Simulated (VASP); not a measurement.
A run of VASP 6.6.1:

Contents of INCAR:

```
SYSTEM = Si3As
ALGO     = Normal         ! electronic algorithm
EDIFF    = 1E-6           ! SCF threshold, eV
EDIFFG   = -0.04          ! ionic threshold
ENCUT    = 600            ! plane-wave cutoff, eV
GGA      = PE             ! functional
IBRION   = 2              ! ionic algorithm
ISIF     = 3              ! what is computed and relaxed
ISMEAR   = 0              ! smearing method
LASPH    = .TRUE.         ! aspherical terms in the spheres
LCHARG   = .FALSE.        ! write CHGCAR
LREAL    = .FALSE.        ! projectors in reciprocal space
LWAVE    = .FALSE.        ! write WAVECAR
NELM     = 80             ! most SCF steps
NSW      = 90             ! ionic steps
PREC     = Accurate       ! precision mode
SIGMA    = 0.1            ! smearing width, eV
```

File KPOINTS:

```
k-points
0
G
  6 6 6
  0 0 0
```

POSCAR

```
Si3As
1.0
    0.0000000000      3.1408403266      3.1408403266
    3.1408403266      0.0000000000      3.1408403266
    3.1408403266      3.1408403266      0.0000000000
Si As
3 1
Direct
    0.2500000000      0.2500000000      0.2500000000
    0.5000000000      0.5000000000      0.5000000000
    0.7500000000      0.7500000000      0.7500000000
    0.0000000000      0.0000000000      0.0000000000
```

Potentials or basis: VASP PAW PBE potentials, release 64 (Si, As).

Launch:

```console
$ cat potpaw_PBE.64/Si/POTCAR potpaw_PBE.64/As/POTCAR > POTCAR
$ mpirun -np 1 vasp_std > vasp.out
```

Hardware: 1 thread of Oxide Virtual Turin-like Processor (shared host).

How long does it take, and how much memory?

It took 46 s on 1 thread of Oxide Virtual Turin-like Processor (shared host), peak memory 0.18 GiB. Counts: scf iterations 25, k points 16, ion steps 3.
